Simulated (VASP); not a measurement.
# K2S (Fm-3m) in VASP: further runs

K2S is run at these levels: HSE06, PBE-based screened hybrid with 40 % exact exchange, PBE-based screened hybrid with 20 % exact exchange; tasks: single point.

Everything below comes from runs of VASP 6.6.1. Logs are shortened: lines on timing, memory, paths and dates and some standing lists are left out, and cuts for length are marked.

## 1. The cell of the first run

It takes space group Fm-3m (No. 225, cubic). Conventional cell: a = 7.406 Å, b = 7.406 Å, c = 7.406 Å, α = 90.00°, β = 90.00°, γ = 90.00°. Within 4.2 Å of S (site symmetry m-3m) lie 8 K at 3.21 Å. Within 4.2 Å of K (site symmetry -43m) lie 4 S at 3.21 Å and 6 K at 3.70 Å.

## 2. Single point, HSE06

Contents of POSCAR:

```
K2S
1.0
    0.0000000000      3.7027568684      3.7027568684
    3.7027568684      0.0000000000      3.7027568684
    3.7027568684      3.7027568684      0.0000000000
S K
1 2
Direct
    0.0000000000      0.0000000000      0.0000000000
    0.2500000000      0.2500000000      0.2500000000
    0.7500000000      0.7500000000      0.7500000000
```

Contents of INCAR.step1:

```
SYSTEM = K2S
PREC = Accurate
ENCUT = 400
EDIFF = 1E-5
ISMEAR = 0
SIGMA = 0.01
LREAL = .FALSE.
LASPH = .TRUE.
NELM = 120
ALGO = Normal
ISIF = 2
LWAVE = .TRUE.
LCHARG = .FALSE.
NBANDS = 19
GGA = PE
GGA_COMPAT = .FALSE.
```

Contents of INCAR.step2:

```
SYSTEM = K2S
PREC = Accurate
ENCUT = 400
EDIFF = 1E-6
ISMEAR = 0
SIGMA = 0.01
LREAL = .FALSE.
LASPH = .TRUE.
NELM = 120
ALGO = Normal
ISIF = 2
LWAVE = .FALSE.
LCHARG = .FALSE.
GGA = PE
LHFCALC = .TRUE.
HFSCREEN = 0.2079
PRECFOCK = Normal
NBANDS = 19
ISTART = 1
GGA_COMPAT = .FALSE.
```

Contents of KPOINTS:

```
Automatic mesh
0
G
  4 4 4
  0 0 0
```

Potentials or basis: VASP PAW PBE potentials, release 64 (S, K_sv).

The run is started by

```
$ cat potpaw_PBE.64/S/POTCAR potpaw_PBE.64/K_sv/POTCAR > POTCAR
$ cp INCAR.step1 INCAR
$ mpirun -np 1 vasp_std > vasp.out
$ cp INCAR.step2 INCAR
$ mpirun -np 1 vasp_std > vasp.out
```

OUTCAR:

```text
SYSTEM = K2S
   PREC = Accurate
   ENCUT = 400
   EDIFF = 1E-6
   ISMEAR = 0
   LREAL = .FALSE.
   LASPH = .TRUE.
   NELM = 120
   ISIF = 2
   GGA = PE
   LHFCALC = .TRUE.
   HFSCREEN = 0.2079
   PRECFOCK = Normal
   ISTART = 1

 ion  position               nearest neighbor table
   1  0.000  0.000  0.000-   3 3.21   3 3.21   3 3.21   2 3.21   3 3.21   2 3.21   2 3.21   2 3.21

   2  0.250  0.250  0.250-   1 3.21   1 3.21   1 3.21   1 3.21   3 3.70   3 3.70   3 3.70   3 3.70
                             3 3.70   3 3.70
   3  0.750  0.750  0.750-   1 3.21   1 3.21   1 3.21   1 3.21   2 3.70   2 3.70   2 3.70   2 3.70
                             2 3.70   2 3.70

  LATTYP: Found a face centered cubic cell.
 ALAT       =     7.4055137368

  Lattice vectors:

 A1 = (   0.0000000000,   3.7027568684,   3.7027568684)
 A2 = (   3.7027568684,   0.0000000000,   3.7027568684)
 A3 = (   3.7027568684,   3.7027568684,   0.0000000000)

Analysis of symmetry for initial positions (statically):
=====================================================================
 Subroutine PRICEL returns:
 Original cell was already a primitive cell.

 Routine SETGRP: Setting up the symmetry group for a
 face centered cubic supercell.

 Subroutine GETGRP returns: Found 48 space group operations
 (whereof 48 operations were pure point group operations)
 out of a pool of 48 trial point group operations.

The static configuration has the point symmetry O_h .

Analysis of symmetry for dynamics (positions and initial velocities):
=====================================================================
 Subroutine PRICEL returns:
 Original cell was already a primitive cell.

 Routine SETGRP: Setting up the symmetry group for a
 face centered cubic supercell.

 Subroutine GETGRP returns: Found 48 space group operations
 (whereof 48 operations were pure point group operations)
 out of a pool of 48 trial point group operations.

The dynamic configuration has the point symmetry O_h .

 Subroutine INISYM returns: Found 48 space group operations
 (whereof 48 operations are pure point group operations),
 and found     1 'primitive' translations

----------------------------------------------------------------------------------------
[... 81 lines left out ...]
   NSW    =      0    number of steps for IOM
   IBRION =     -1    ionic relax: 0-MD 1-quasi-New 2-CG
   NFREE  =      0    steps in history (QN), initial steepest desc. (CG)
   ISIF   =      2    stress and relaxation
   ISYM   =      3    0-nonsym 1-usesym 2-fastsym
   POTIM  = 0.5000    time-step for ionic-motion
   TEBEG  =    0.0;   TEEND  =   0.0 temperature during run
   PSTRESS=    0.0 pullay stress
   NELECT =      24.0000    total number of electrons
   NUPDOWN=      -1.0000    fix difference up-down
   EMIN   =  10.00;   EMAX   =-10.00  energy-range for DOS
   EFERMI =   0.00;   METHOD = LEGACY
   ISMEAR =     0;   SIGMA  =   0.01  broadening in eV -4-tet -1-fermi 0-gaus
   EFERMI_NEDOS =   21; number of points for ismear=-14 and -15
   IALGO  =     38    algorithm
   IMIX   =      1    mixing-type and parameters
     AMIX     =   0.40;   BMIX     =  1.00
     AMIX_MAG =   1.60;   BMIX_MAG =  1.00
  volume/ion in A,a.u.               =      33.84       228.39
  Fermi-wavevector in a.u.,A,eV,Ry     =   1.012224  1.912826 13.940500  1.024598
  Thomas-Fermi vector in A             =   2.145321
   LORBIT       =      0    0 simple, 1 ext, 2 COOP (PROOUT), +10 PAW based schemes
   GGA     = PE    functional components
   LHFCALC =     T    Hartree Fock is set to
   PRECFOCK=normal    Normal, Fast or Accurate (Low or Medium for compatibility)
   ENCUT4O =  -1.0   cutoff for four orbital integrals eV
   NKREDX  =     1    reduce k-point grid by
   NKREDY  =     1    reduce k-point grid by
   NKREDZ  =     1    reduce k-point grid by
   AEXX    =    0.2500 exact exchange contribution
   HFSCREEN=    0.2079 screening length (either q_TF or 0.3 A-1)
   HFSCREENC=   0.2079 screening length for correlation (either q_TF or 0.3 A-1)
   ENCUTFOCK=  -1.0 apply spherical cutoff to Coloumb kernel
   IVDW    =     0    specifies the selected vdW correction
   LEPSILON=     F    determine dielectric tensor
   LRPA    =     F    only Hartree local field effects (RPA)
 non-spin polarized calculation
 Gauss-broadening in eV      SIGMA  =   0.01
  energy-cutoff  :      400.00
  volume of cell :      101.53
 maximum number of plane-waves:      1859
 NGX is ok and might be reduce to    36

 number of electron      23.9999996 magnetization

 Free energy of the ion-electron system (eV)
  ---------------------------------------------------
  ext. energy  EPLUGINS =         0.00000000
  ---------------------------------------------------
  free energy    TOTEN  =       -10.84554129 eV

  energy without entropy =      -10.84554129  energy(sigma->0) =      -10.84554129

 E-fermi :  -0.9808     XC(G=0):  -6.1549

 val. band max:       -1.0425963238   @ k =   0.5000   0.5000   0.0000
 cond. band min:       2.2626560181   @ k =   0.0000   0.0000   0.0000
 fundamental gap:      3.3052523419
 Fermi energy:        -0.9807617775

 k-point     1 :       0.0000    0.0000    0.0000
  band No.  band energies     occupation
      1     -32.6186      2.00000
      2     -32.5338      2.00000
      3     -14.8553      2.00000
      4     -14.8553      2.00000
      5     -14.8553      2.00000
      6     -14.6139      2.00000
[... 153 lines left out ...]
      6     -14.7524      2.00000
[... 11 lines left out ...]
     18       7.5860      0.00000
     19       8.1303      0.00000

------------------------ aborting loop because EDIFF is reached ----------------------------------------

  FORCE on cell =-STRESS in cart. coord.  units (eV):
  Direction    XX          YY          ZZ          XY          YZ          ZX
  --------------------------------------------------------------------------------------
  -------------------------------------------------------------------------------------
  Total        0.1278247      0.1278247      0.1278247      0.0000000     -0.0000000     -0.0000000
  in kB        2.0170647      2.0170647      2.0170647      0.0000000     -0.0000000     -0.0000000
  external PRESSURE =       2.0170647 kB  Pullay stress =       0.0000000 kB

 VOLUME and BASIS-vectors are now :
 -----------------------------------------------------------------------------
  energy-cutoff  :      400.00
  volume of cell :      101.53
      direct lattice vectors                 reciprocal lattice vectors
     0.000000000  3.702756868  3.702756868    -0.135034521  0.135034521  0.135034521
     3.702756868  0.000000000  3.702756868     0.135034521 -0.135034521  0.135034521
     3.702756868  3.702756868  0.000000000     0.135034521  0.135034521 -0.135034521

 POSITION                                       TOTAL-FORCE (eV/Angst)
 -----------------------------------------------------------------------------------
      0.00000      0.00000      0.00000         0.000000      0.000000     -0.000000
      1.85138      1.85138      1.85138        -0.000000      0.000000      0.000000
      5.55414      5.55414      5.55414         0.000000     -0.000000     -0.000000
 -----------------------------------------------------------------------------------
    total drift:                                0.000001      0.000002      0.000001

  FREE ENERGIE OF THE ION-ELECTRON SYSTEM (eV)
  ---------------------------------------------------
  free  energy   TOTEN  =       -10.8455412900 eV

  energy  without entropy=      -10.8455412900  energy(sigma->0) =      -10.84554129
```

OSZICAR.step1:

```text
N       E                     dE             d eps       ncg     rms          rms(c)
DAV:   1     0.136378128068E+03    0.13638E+03   -0.96020E+03   304   0.902E+02
DAV:   2     0.598901707882E+00   -0.13578E+03   -0.13315E+03   347   0.275E+02
DAV:   3    -0.105762900377E+02   -0.11175E+02   -0.11141E+02   541   0.596E+01
DAV:   4    -0.108482750621E+02   -0.27199E+00   -0.27186E+00   440   0.871E+00
DAV:   5    -0.108604038840E+02   -0.12129E-01   -0.12128E-01   472   0.125E+00    0.529E+00
DAV:   6    -0.948173303160E+01    0.13787E+01   -0.36868E+00   406   0.729E+00    0.481E+00
DAV:   7    -0.939875920588E+01    0.82974E-01   -0.96314E-01   397   0.310E+00    0.351E+00
DAV:   8    -0.942753740987E+01   -0.28778E-01   -0.27523E-01   334   0.201E+00    0.110E+00
DAV:   9    -0.941053618773E+01    0.17001E-01   -0.93172E-02   346   0.872E-01    0.575E-01
DAV:  10    -0.941695922194E+01   -0.64230E-02   -0.12105E-02   334   0.399E-01    0.177E-01
DAV:  11    -0.941607635847E+01    0.88286E-03   -0.67139E-03   348   0.249E-01    0.115E-01
DAV:  12    -0.941636739458E+01   -0.29104E-03   -0.23902E-03   343   0.140E-01    0.117E-01
DAV:  13    -0.941635737052E+01    0.10024E-04   -0.95368E-04   353   0.975E-02    0.288E-02
DAV:  14    -0.941636007117E+01   -0.27006E-05   -0.32358E-05   276   0.264E-02
   1 F= -.94163601E+01 E0= -.94163601E+01  d E =-.133329E-55
```

Run time: 22 min. Hardware: 1 thread of Intel Xeon Platinum 8375C at 2.90GHz (Ice Lake), shared host; peak memory 0.32 GiB.

Results:

- Free energy: -10.8455 eV
- Pressure: 0.2 GPa
- Band gap on the k mesh: 3.31 eV (least direct gap 3.49 eV)

Levels at points of the mesh, in eV from the valence-band top:
```
           k point  band 8  band 9  band 10  band 11  band 12  band 13  band 14  band 15  band 16  band 17
(0.00, 0.00, 0.00)  -13.57  -10.61    -0.18    -0.18    -0.18     3.31     6.70     6.70     8.76     8.76
(0.50, 0.00, 0.00)  -13.69  -10.38    -0.64    -0.06    -0.06     5.72     6.07     6.95     6.95     8.97
(0.50, 0.50, 0.00)  -13.50  -10.32    -0.76     0.00     0.00     4.44     6.45     7.81     8.00     8.85
```

Caveat: the structure was generated, so it needn't be the stable form of K2S; the PAW data sets were made with another functional, which shifts forces and pressure a little. A k mesh can miss the band edges.

## 3. Single point, PBE-based screened hybrid with 40 % exact exchange

POSCAR is that of step 2.

Contents of INCAR.step1:

```
SYSTEM = K2S
PREC = Accurate ; ENCUT = 400
EDIFF = 1E-5 ; ISMEAR = 0
SIGMA = 0.01 ; LREAL = .False.
LASPH = .True. ; NELM = 120
ALGO = Normal ; ISIF = 2
LWAVE = .True. ; LCHARG = .False.
GGA = PE ; NBANDS = 19
GGA_COMPAT = .False.
```

Contents of INCAR.step2:

```
SYSTEM = K2S
PREC = Accurate ; ENCUT = 400
EDIFF = 1E-6 ; ISMEAR = 0
SIGMA = 0.01 ; LREAL = .False.
LASPH = .True. ; NELM = 120
ALGO = Normal ; ISIF = 2
LWAVE = .False. ; LCHARG = .False.
GGA = PE ; LHFCALC = .True.
AEXX = 0.4 ; HFSCREEN = 0.3
PRECFOCK = Normal ; ISTART = 1
NBANDS = 19 ; GGA_COMPAT = .False.
```

Contents of KPOINTS:

```
Automatic mesh
0
Gamma
  4 4 4
  0 0 0
```

Potentials or basis: VASP PAW PBE potentials, release 64 (S, K_sv).

The run is started by

```
$ cat potpaw_PBE.64/S/POTCAR potpaw_PBE.64/K_sv/POTCAR > POTCAR
$ cp INCAR.step1 INCAR
$ mpirun -np 1 vasp_std > vasp.out
$ cp INCAR.step2 INCAR
$ mpirun -np 1 vasp_std > vasp.out
```

OUTCAR:

```text
SYSTEM = K2S
   PREC = Accurate
   ENCUT = 400
   EDIFF = 1E-6
   ISMEAR = 0
   LREAL = .False.
   LASPH = .True.
   NELM = 120
   ISIF = 2
   GGA = PE
   LHFCALC = .True.
   AEXX = 0.4
   HFSCREEN = 0.3
   PRECFOCK = Normal
   ISTART = 1

 ion  position               nearest neighbor table
   1  0.000  0.000  0.000-   3 3.21   3 3.21   3 3.21   2 3.21   3 3.21   2 3.21   2 3.21   2 3.21

   2  0.250  0.250  0.250-   1 3.21   1 3.21   1 3.21   1 3.21   3 3.70   3 3.70   3 3.70   3 3.70
                             3 3.70   3 3.70
   3  0.750  0.750  0.750-   1 3.21   1 3.21   1 3.21   1 3.21   2 3.70   2 3.70   2 3.70   2 3.70
                             2 3.70   2 3.70

  LATTYP: Found a face centered cubic cell.
 ALAT       =     7.4055137368

  Lattice vectors:

 A1 = (   0.0000000000,   3.7027568684,   3.7027568684)
 A2 = (   3.7027568684,   0.0000000000,   3.7027568684)
 A3 = (   3.7027568684,   3.7027568684,   0.0000000000)

Analysis of symmetry for initial positions (statically):
=====================================================================
 Subroutine PRICEL returns:
[... 162 lines left out ...]

  energy without entropy =      -11.29071050  energy(sigma->0) =      -11.29071050

 E-fermi :  -1.0906     XC(G=0):  -5.6564

 val. band max:       -1.2510740342   @ k =   0.5000   0.5000   0.0000
 cond. band min:       2.3035154068   @ k =   0.0000   0.0000   0.0000
 fundamental gap:      3.5545894410
 Fermi energy:        -1.0905601907

 k-point     1 :       0.0000    0.0000    0.0000
  band No.  band energies     occupation
      1     -34.1308      2.00000
      2     -34.0453      2.00000
      3     -15.5804      2.00000
      4     -15.5804      2.00000
      5     -15.5804      2.00000
      6     -15.3405      2.00000
[... 153 lines left out ...]
      6     -15.4784      2.00000
[... 11 lines left out ...]
     18       7.7533      0.00000
     19       8.3113      0.00000

------------------------ aborting loop because EDIFF is reached ----------------------------------------

  FORCE on cell =-STRESS in cart. coord.  units (eV):
  Direction    XX          YY          ZZ          XY          YZ          ZX
  --------------------------------------------------------------------------------------
  -------------------------------------------------------------------------------------
  Total        0.0321724      0.0321724      0.0321724      0.0000000     -0.0000000      0.0000000
  in kB        0.5076783      0.5076783      0.5076783      0.0000000     -0.0000000      0.0000000
  external PRESSURE =       0.5076783 kB  Pullay stress =       0.0000000 kB

 VOLUME and BASIS-vectors are now :
 -----------------------------------------------------------------------------
  energy-cutoff  :      400.00
  volume of cell :      101.53
      direct lattice vectors                 reciprocal lattice vectors
     0.000000000  3.702756868  3.702756868    -0.135034521  0.135034521  0.135034521
     3.702756868  0.000000000  3.702756868     0.135034521 -0.135034521  0.135034521
     3.702756868  3.702756868  0.000000000     0.135034521  0.135034521 -0.135034521

 POSITION                                       TOTAL-FORCE (eV/Angst)
 -----------------------------------------------------------------------------------
      0.00000      0.00000      0.00000        -0.000000      0.000000      0.000000
      1.85138      1.85138      1.85138        -0.000000     -0.000000     -0.000000
      5.55414      5.55414      5.55414         0.000000     -0.000000      0.000000
 -----------------------------------------------------------------------------------
    total drift:                                0.000000      0.000000      0.000000

  FREE ENERGIE OF THE ION-ELECTRON SYSTEM (eV)
  ---------------------------------------------------
  free  energy   TOTEN  =       -11.2907105034 eV

  energy  without entropy=      -11.2907105034  energy(sigma->0) =      -11.29071050
```

OUTCAR.step1:

```text
SYSTEM = K2S
   PREC = Accurate
   ENCUT = 400
   EDIFF = 1E-5
   ISMEAR = 0
   LREAL = .False.
   LASPH = .True.
   NELM = 120
[... 384 lines left out ...]
      0.00000      0.00000      0.00000        -0.000000     -0.000000      0.000000
      1.85138      1.85138      1.85138         0.000000      0.000000     -0.000000
      5.55414      5.55414      5.55414        -0.000000     -0.000000      0.000000
 -----------------------------------------------------------------------------------
    total drift:                                0.000000      0.000000      0.000000

  FREE ENERGIE OF THE ION-ELECTRON SYSTEM (eV)
  ---------------------------------------------------
  free  energy   TOTEN  =        -9.4163600712 eV

  energy  without entropy=       -9.4163600712  energy(sigma->0) =       -9.41636007
```

OSZICAR.step1:

```text
N       E                     dE             d eps       ncg     rms          rms(c)
DAV:   1     0.136378128068E+03    0.13638E+03   -0.96020E+03   304   0.902E+02
DAV:   2     0.598901707882E+00   -0.13578E+03   -0.13315E+03   347   0.275E+02
DAV:   3    -0.105762900377E+02   -0.11175E+02   -0.11141E+02   541   0.596E+01
DAV:   4    -0.108482750621E+02   -0.27199E+00   -0.27186E+00   440   0.871E+00
DAV:   5    -0.108604038840E+02   -0.12129E-01   -0.12128E-01   472   0.125E+00    0.529E+00
DAV:   6    -0.948173303160E+01    0.13787E+01   -0.36868E+00   406   0.729E+00    0.481E+00
DAV:   7    -0.939875920588E+01    0.82974E-01   -0.96314E-01   397   0.310E+00    0.351E+00
DAV:   8    -0.942753740987E+01   -0.28778E-01   -0.27523E-01   334   0.201E+00    0.110E+00
DAV:   9    -0.941053618773E+01    0.17001E-01   -0.93172E-02   346   0.872E-01    0.575E-01
DAV:  10    -0.941695922194E+01   -0.64230E-02   -0.12105E-02   334   0.399E-01    0.177E-01
DAV:  11    -0.941607635847E+01    0.88286E-03   -0.67139E-03   348   0.249E-01    0.115E-01
DAV:  12    -0.941636739458E+01   -0.29104E-03   -0.23902E-03   343   0.140E-01    0.117E-01
DAV:  13    -0.941635737052E+01    0.10024E-04   -0.95368E-04   353   0.975E-02    0.288E-02
DAV:  14    -0.941636007117E+01   -0.27006E-05   -0.32358E-05   276   0.264E-02
   1 F= -.94163601E+01 E0= -.94163601E+01  d E =-.133329E-55
```

Run time: 26 min. Hardware: 1 thread of Intel Xeon Platinum 8375C at 2.90GHz (Ice Lake), shared host; peak memory 0.32 GiB.

Results:

| Item | Value |
| --- | --- |
| Free energy | -11.2907 eV |
| Pressure | 0.1 GPa |
| Band gap on the k mesh | 3.55 eV (least direct gap 3.73 eV) |

Levels at points of the mesh, in eV from the valence-band top:
```tsv
k point	band 10	band 11	band 12	band 13	band 14	band 15
(0.00, 0.00, 0.00)	-0.18	-0.18	-0.18	3.55	7.03	7.03
(0.50, 0.00, 0.00)	-0.62	-0.06	-0.06	5.97	6.35	7.24
(0.50, 0.50, 0.00)	-0.75	0.00	0.00	4.67	6.76	8.13
```

Caveat: the structure was generated, so it needn't be the stable form of K2S; the PAW data sets were made with another functional, which shifts forces and pressure a little.

## 4. Single point, PBE-based screened hybrid with 20 % exact exchange

POSCAR is that of step 3.

Contents of INCAR.step1:

```
PREC = Accurate
ENCUT = 400
EDIFF = 1E-5
ISMEAR = 0
SIGMA = 0.01
LREAL = False
LASPH = True
NELM = 120
ALGO = Normal
ISIF = 2
LWAVE = True
LCHARG = False
NBANDS = 19
GGA = PE
GGA_COMPAT = False
```

Contents of INCAR.step2:

```
PREC = Accurate
ENCUT = 400
EDIFF = 1E-6
ISMEAR = 0
SIGMA = 0.01
LREAL = False
LASPH = True
NELM = 120
ALGO = Normal
ISIF = 2
LWAVE = False
LCHARG = False
GGA = PE
LHFCALC = True
AEXX = 0.2
HFSCREEN = 0.5
PRECFOCK = Normal
NBANDS = 19
ISTART = 1
GGA_COMPAT = False
```

Contents of KPOINTS:

```
Automatic mesh
0
Gamma
  4 4 4
```

The run is started by

```
$ cat potpaw_PBE.64/S/POTCAR potpaw_PBE.64/K_sv/POTCAR > POTCAR
$ cp INCAR.step1 INCAR
$ mpirun -np 1 vasp_std > vasp.out
$ cp INCAR.step2 INCAR
$ mpirun -np 1 vasp_std > vasp.out
```

Wall time 16 min (1 thread of Intel Xeon Platinum 8375C at 2.90GHz (Ice Lake), shared host); peak memory 0.32 GiB.

The run converged. Its results:

```
Free energy            : -9.9967 eV
Pressure               : 0.3 GPa
Band gap on the k mesh : 2.72 eV (least direct gap 2.91 eV)
```

Levels at points of the mesh, in eV from the valence-band top:
```csv
k point,band 8,band 9,band 10,band 11,band 12,band 13,band 14,band 15,band 16,band 17
"(0.00, 0.00, 0.00)",-13.23,-10.24,-0.19,-0.19,-0.19,2.72,5.94,5.94,7.98,7.98
"(0.50, 0.00, 0.00)",-13.35,-10.03,-0.61,-0.06,-0.06,5.08,5.40,6.24,6.24,8.16
"(0.50, 0.50, 0.00)",-13.16,-9.98,-0.74,0.00,0.00,3.85,5.73,7.05,7.17,8.09
```

Caveat: the structure was generated, so it needn't be the stable form of K2S; the PAW data sets were made with another functional, which shifts forces and pressure a little.

[end of part 1 of 2]
